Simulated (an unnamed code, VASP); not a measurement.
# Two plane-wave programs on GaSb

```
Ga Sb
1.0
     0.00000    2.89859    2.89859
     2.89859    0.00000    2.89859
     2.89859    2.89859    0.00000
Ga Sb
1 1
Direct
  0.00000 0.00000 0.00000
  0.50000 0.50000 0.50000
```

Alike in both runs: functional PBE; k mesh 13 × 13 × 13; occupations fermi-dirac, width 0.05 eV; no spin polarisation.

The unnamed code relaxed the structure, and its values are those at the end. VASP's run is a single point on that final structure, the one shown.

```csv
,VASP,unnamed code
version,VASP 6.6.1,unnamed code
potentials or method,"VASP PAW PBE potentials, release 64 (Ga_d, Sb)","PAW with the unnamed code's default frozen-core files, scalar-relativistic"
plane-wave cutoff (eV),520,420
valence electrons in the cell,18,28
```

|  | VASP | unnamed code | unnamed code less VASP |
| --- | --- | --- | --- |
| pressure (GPa) | 0.0 | 0.0 | -0.02 |

The functional is the same, so the differences come from potentials, cutoffs and numerics. VASP's potentials hold 18 valence electrons a cell and the unnamed code's 28, so a difference there can come from the potentials and not from the codes.

Spin-orbit coupling is off throughout.

Run times:

- unnamed code: 15 s of wall time on 1 thread of an Intel Xeon Platinum 8488C (Sapphire Rapids), started by `dft run input.yaml --threads 1 --pin off --max-ram 3584MiB --backend cpu --events-out ev --progress --plain --runs-dir out`.

Each time is that of a single run on a host shared with other jobs, which can slow it. The unnamed code's time covers its whole relaxation, of 7 steps. The unnamed code was a development build.
